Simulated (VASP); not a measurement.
BiW (rocksalt type): single point with PBE

Crystal: BiW (rocksalt type).

```
W Bi
1.0
     0.00000    2.66616    2.66616
     2.66616    0.00000    2.66616
     2.66616    2.66616    0.00000
W Bi
1 1
Direct
  0.00000 0.00000 0.00000
  0.50000 0.50000 0.50000
```

- Program: VASP 6.6.1
- Task: single point
- Functional: PBE
- Potentials or basis: VASP PAW PBE potentials, release 64 (W_sv, Bi_d)
- Cutoff: 520 eV
- k mesh: 12 × 12 × 12
- Occupations: fermi-dirac, width 0.1 eV
- Spin: no spin polarisation
- Dipole correction: no
- Further INCAR settings: ALGO = Normal; EDIFF = 1e-06; NBANDS = 22

```yaml
Pressure: 38.3 GPa
Band_gap_on_the_k_mesh: zero (an odd number of electrons rules out a gap without spin polarisation)
```

Levels at points of the mesh, in eV from the Fermi level:
| k point | band 13 | band 14 | band 15 | band 16 | band 17 | band 18 |
| --- | --- | --- | --- | --- | --- | --- |
| (0.00, 0.00, 0.00) | -1.61 | -0.58 | -0.58 | 1.63 | 1.63 | 1.63 |
| (0.50, 0.00, 0.00) | -4.37 | -0.13 | -0.13 | 0.29 | 3.72 | 7.03 |
| (0.50, 0.50, 0.00) | -1.63 | -1.63 | 0.23 | 0.73 | 0.73 | 1.07 |

Wall time 36 s on 1 thread of Intel(R) Xeon(R) Platinum 8259CL CPU @ 2.50GHz (Skylake/Cascade Lake), on a shared host, peak memory 0.2 GiB.

Caveat: the cell stands under pressure; spin-orbit coupling is left out, which moves the levels of the heavy elements.
